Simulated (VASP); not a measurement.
# SnO (P4/nmm) in VASP: elastic constants with LDA

Aim: the elastic constants of SnO with LDA.

Everything below comes from runs of VASP 6.6.1. Logs are shortened: lines on timing, memory, paths and dates and some standing lists are left out, and cuts for length are marked.

### 1 The cell of the first run

It takes space group P4/nmm (No. 129, tetragonal). The conventional cell has a = 3.766 Å, b = 3.766 Å, c = 4.654 Å, α = 90.00°, β = 90.00°, γ = 90.00°. Within 2.9 Å of Sn (site symmetry 4mm) lie 4 O at 2.20 Å. Within 2.9 Å of O (site symmetry -4m2) lie 4 Sn at 2.20 Å and 4 O at 2.66 Å.

### 2 Elastic constants, LDA

The input, INCAR:

```
SYSTEM = SnO
PREC = Accurate
ENCUT = 600
EDIFF = 1E-8
ISMEAR = -1
SIGMA = 0.08
LREAL = .FALSE.
LASPH = .TRUE.
NELM = 120
ALGO = Normal
ISIF = 3
LWAVE = .FALSE.
LCHARG = .FALSE.
NBANDS = 28
IBRION = 6
NFREE = 2
POTIM = 0.015
NSW = 1
GGA_COMPAT = .FALSE.
KPAR = 4
```

The input, KPOINTS:

```
Automatic mesh
0
G
  8 8 6
  0 0 0
```

The input, POSCAR:

```
SnO
1.0
    3.7661772446      0.0000000000      0.0000000000
    0.0000000000      3.7661772446      0.0000000000
    0.0000000000      0.0000000000      4.6535659215
Sn O
2 2
Direct
    0.5000000000      0.0000000000      0.2460738382
    0.0000000000      0.5000000000      0.7539261618
    0.0000000000      0.0000000000      0.0000000000
    0.5000000000      0.5000000000      0.0000000000
```

Potentials or basis: VASP PAW LDA potentials, release 64 (Sn_d, O).

Launch:

```
cat potpaw_LDA.64/Sn_d/POTCAR potpaw_LDA.64/O/POTCAR > POTCAR
mpirun -np 4 vasp_std > vasp.out
```

OUTCAR:

```text
SYSTEM = SnO
   PREC = Accurate
   ENCUT = 600
   EDIFF = 1E-8
   ISMEAR = -1
   LREAL = .FALSE.
   LASPH = .TRUE.
   NELM = 120
   ISIF = 3
   IBRION = 6
   NFREE = 2
   POTIM = 0.015
   NSW = 1

 ion  position               nearest neighbor table
   1  0.500  0.000  0.246-   3 2.20   4 2.20   4 2.20   3 2.20   2 3.51   2 3.51   2 3.51   2 3.51
                             2 3.56   2 3.56   2 3.56   2 3.56
   2  0.000  0.500  0.754-   3 2.20   4 2.20   3 2.20   4 2.20   1 3.51   1 3.51   1 3.51   1 3.51
                             1 3.56   1 3.56   1 3.56   1 3.56
   3  0.000  0.000  0.000-   1 2.20   2 2.20   2 2.20   1 2.20
   4  0.500  0.500  0.000-   1 2.20   2 2.20   1 2.20   2 2.20

  LATTYP: Found a simple tetragonal cell.
 ALAT       =     3.7661772446
 C/A-ratio  =     1.2356205296

  Lattice vectors:

 A1 = (   3.7661772446,   0.0000000000,   0.0000000000)
 A2 = (   0.0000000000,   3.7661772446,   0.0000000000)
 A3 = (   0.0000000000,   0.0000000000,   4.6535659215)

Analysis of symmetry for initial positions (statically):
=====================================================================
 Subroutine PRICEL returns:
 Original cell was already a primitive cell.

 Routine SETGRP: Setting up the symmetry group for a
 simple tetragonal supercell.

 Subroutine GETGRP returns: Found 16 space group operations
 (whereof  8 operations were pure point group operations)
 out of a pool of 16 trial point group operations.

The static configuration has the point symmetry D_2d.
 The point group associated with its full space group is D_4h.

Analysis of symmetry for dynamics (positions and initial velocities):
=====================================================================
 Subroutine PRICEL returns:
 Original cell was already a primitive cell.

 Routine SETGRP: Setting up the symmetry group for a
 simple tetragonal supercell.

 Subroutine GETGRP returns: Found 16 space group operations
 (whereof  8 operations were pure point group operations)
 out of a pool of 16 trial point group operations.

The dynamic configuration has the point symmetry D_2d.
 The point group associated with its full space group is D_4h.

 Subroutine INISYM returns: Found 16 space group operations
 (whereof  8 operations are pure point group operations),
 and found     1 'primitive' translations

----------------------------------------------------------------------------------------

                                     Primitive cell

  volume of cell :      66.0066

  direct lattice vectors                    reciprocal lattice vectors
     3.766177245  0.000000000  0.000000000     0.265521226  0.000000000  0.000000000
     0.000000000  3.766177245  0.000000000     0.000000000  0.265521226  0.000000000
     0.000000000  0.000000000  4.653565922     0.000000000  0.000000000  0.214888973

  length of vectors
     3.766177245  3.766177245  4.653565922     0.265521226  0.265521226  0.214888973

  position of ions in fractional coordinates (direct lattice)
     0.500000000  0.000000000  0.246073838
     0.000000000  0.500000000  0.753926162
     0.000000000  0.000000000  0.000000000
[... 124 lines left out ...]
  ext. energy  EPLUGINS =         0.00000000
  ---------------------------------------------------
  free energy    TOTEN  =       -25.73976855 eV

  energy without entropy =      -25.73581203  energy(sigma->0) =      -25.73779029

------------------------ aborting loop because EDIFF is reached ----------------------------------------

  FORCE on cell =-STRESS in cart. coord.  units (eV):
  Direction    XX          YY          ZZ          XY          YZ          ZX
  --------------------------------------------------------------------------------------
  -------------------------------------------------------------------------------------
  Total        0.1095931      0.1095931      0.1204067      0.0000000      0.0000000      0.0000000
  in kB        2.6601518      2.6601518      2.9226310      0.0000000      0.0000000      0.0000000
  external PRESSURE =       2.7476449 kB  Pullay stress =       0.0000000 kB
[... 95 lines left out ...]
  FREE ENERGIE OF THE ION-ELECTRON SYSTEM (eV)
  ---------------------------------------------------
  free  energy   TOTEN  =       -25.7296033669 eV

  energy  without entropy=      -25.7248426106  energy(sigma->0) =      -25.72722299

[... ionic steps 4 to 18 ...]

--------------------------------------- Ionic step       19  -------------------------------------------

 number of electron      40.0000015 magnetization

------------------------ aborting loop because EDIFF is reached ----------------------------------------
[... 71 lines left out ...]
--------------------------------------- Ionic step       21  -------------------------------------------

 number of electron      40.0000015 magnetization

 Free energy of the ion-electron system (eV)
  ---------------------------------------------------
  ext. energy  EPLUGINS =         0.00000000
  ---------------------------------------------------
  free energy    TOTEN  =       -25.73893119 eV

  energy without entropy =      -25.73497252  energy(sigma->0) =      -25.73695186

 E-fermi :   7.7119     XC(G=0): -10.9958

 val. band max:        7.6228792340   @ k =   0.1250   0.0000   0.0000
 cond. band min:       7.8711776371   @ k =   0.5000   0.5000   0.1667
 fundamental gap:      0.2482984030
 Fermi energy:         7.7118801346

 k-point     1 :       0.0000    0.0000    0.0000
  band No.  band energies     occupation
      1     -14.4123      2.00000
      2     -13.9421      2.00000
      3     -13.9420      2.00000
      4     -13.9235      2.00000
      5     -13.8791      2.00000
      6     -13.8735      2.00000
[... 733 lines left out ...]
     27      16.2373      0.00000
     28      16.2502      0.00000

 [... further k-points ...]

------------------------ aborting loop because EDIFF is reached ----------------------------------------

  FORCE on cell =-STRESS in cart. coord.  units (eV):
  Direction    XX          YY          ZZ          XY          YZ          ZX
  --------------------------------------------------------------------------------------
  -------------------------------------------------------------------------------------
  Total        0.0041919      0.2178759      0.1205207      0.0000000      0.0000000      0.0000000
  in kB        0.1017501      5.2884984      2.9253971      0.0000000      0.0000000      0.0000000
  external PRESSURE =       2.7718819 kB  Pullay stress =       0.0000000 kB
[... 19 lines left out ...]
  FREE ENERGIE OF THE ION-ELECTRON SYSTEM (eV)
  ---------------------------------------------------
  free  energy   TOTEN  =       -25.7389311882 eV

  energy  without entropy=      -25.7349725240  energy(sigma->0) =      -25.73695186

 INTERNAL STRAIN TENSORS FROM STRAINED CELLS
 ============================================

 INTERNAL STRAIN TENSOR FOR ION    1 for displacements in x,y,z  (eV/Angst):
          X           Y           Z          XY          YZ          ZX
  --------------------------------------------------------------------------------
  x     0.00000     0.00000     0.00000     0.00000     0.00000    -6.12671
  y     0.00000     0.00000    -0.00000     0.00000    -6.23729     0.00000
  z   -12.15159   -12.15155   -18.65227    -0.00125     0.00070     0.00063

 INTERNAL STRAIN TENSORS FROM DISPLACED ATOMS
 ============================================

 INTERNAL STRAIN TENSOR FOR ION    1 for displacements in x,y,z  (eV/Angst):
          X           Y           Z          XY          YZ          ZX
  --------------------------------------------------------------------------------
  x     0.00000     0.00000     0.00000     0.00000     0.00000    -6.13351
  y     0.00000     0.00000     0.00000     0.00000    -6.13351     0.00000
  z   -12.18498   -12.18498   -18.60954     0.00000     0.00000     0.00000

 INTERNAL STRAIN TENSOR FOR ION    4 for displacements in x,y,z  (eV/Angst):
          X           Y           Z          XY          YZ          ZX
  --------------------------------------------------------------------------------
  x     0.00000     0.00000     0.00000     0.00000     0.00000    -4.13288
  y     0.00000     0.00000     0.00000     0.00000     4.13288     0.00000
  z    -7.11611     7.11611     0.00000     0.00000     0.00000     0.00000

 Eigenvectors and eigenvalues of the dynamical matrix
 ----------------------------------------------------

   1 f  =   14.264404 THz    89.625893 2PiTHz  475.809299 cm-1    58.992808 meV
             X         Y         Z           dx          dy          dz
      1.883089  0.000000  1.145121     0.010630   -0.045257    0.000000
      0.000000  1.883089  3.508445    -0.010630    0.045257    0.000000
      0.000000  0.000000  0.000000    -0.161334   -0.686884    0.000000
      1.883089  1.883089  0.000000     0.161334    0.686884   -0.000000
[... 71 lines left out ...]
  12 f/i=    0.003826 THz     0.024040 2PiTHz    0.127626 cm-1     0.015824 meV
             X         Y         Z           dx          dy          dz
      1.883089  0.000000  1.145121     0.661655   -0.051773    0.000000
      0.000000  1.883089  3.508445     0.661655   -0.051773    0.000000
      0.000000  0.000000  0.000000     0.243249   -0.019034    0.000000
      1.883089  1.883089  0.000000     0.243249   -0.019034    0.000000

--------------------------------------------------------------------------------------------------------

 ELASTIC MODULI CONTR FROM IONIC RELAXATION (kBar)
 Direction    XX          YY          ZZ          XY          YZ          ZX
 --------------------------------------------------------------------------------
 XX        -679.0235    -42.3492   -550.8592      0.0000      0.0000      0.0000
 YY         -42.3492   -679.0235   -550.8592      0.0000     -0.0000      0.0000
 ZZ        -550.8592   -550.8592   -841.3013      0.0000     -0.0000      0.0000
 XY           0.0000      0.0000      0.0000      0.0000      0.0000      0.0000
 YZ           0.0000     -0.0000     -0.0000      0.0000   -289.0508      0.0000
 ZX           0.0000      0.0000      0.0000      0.0000      0.0000   -289.0507
 --------------------------------------------------------------------------------

 TOTAL ELASTIC MODULI (kBar)
 Direction    XX          YY          ZZ          XY          YZ          ZX
 --------------------------------------------------------------------------------
 XX        1090.9709    933.5132    175.3577      0.0000      0.0000      0.0000
 YY         933.5132   1090.9709    175.3577      0.0000     -0.0000      0.0000
 ZZ         175.3577    175.3577    477.5482      0.0000     -0.0000      0.0000
 XY           0.0000      0.0000      0.0000    915.8278      0.0000      0.0000
 YZ           0.0000     -0.0000     -0.0000      0.0000    343.9270      0.0000
 ZX           0.0000      0.0000      0.0000      0.0000      0.0000    343.9272
 --------------------------------------------------------------------------------
```

It took 8.3 min on 4 MPI ranks of AMD EPYC 9R45 (Zen 5), shared host; peak memory 0.49 GiB.

What came out:

```
Voigt bulk modulus                                      : 58 GPa
Highest phonon frequency at Γ, LO-TO splitting left out : 476 cm⁻¹
```

Phonon frequencies in cm⁻¹ (negative: imaginary):
```
              q point                                frequencies
(0.000, 0.000, 0.000)  0 0 0 120 120 214 284 284 362 372 476 476
```

Elastic tensor in Voigt notation (GPa, in the Cartesian axes of the cell as first typed):
```
109  94  18   0   0   0
 94 109  18   0   0   0
 18  18  48   0   0   0
  0   0   0  34   0   0
  0   0   0   0  34   0
  0   0   0   0   0  92
```

Clamped-ion elastic tensor (GPa):
```
177  98  73   0   0   0
 98 177  73   0   0   0
 73  73 132   0   0   0
  0   0   0  63   0   0
  0   0   0   0  63   0
  0   0   0   0   0  92
```

On the elastic constants: the cell is under a pressure of 0.27 GPa, the mean of the first three numbers on OUTCAR's first "in kB" line. VASP's IBRION = 6 tables leave the pressure out of the nine constants of the upper-left block (C11, C12, …, C33). This is a convention, and it matters only for a stressed cell: the moduli and the test of stability need the slopes of stress against strain, which include it. So 0.27 GPa was added to those nine, and the others, such as C44, are unchanged. The table in the OUTCAR excerpt is as VASP printed it.

Caveat: spin-orbit coupling is left out, which moves the levels of the heavy elements.
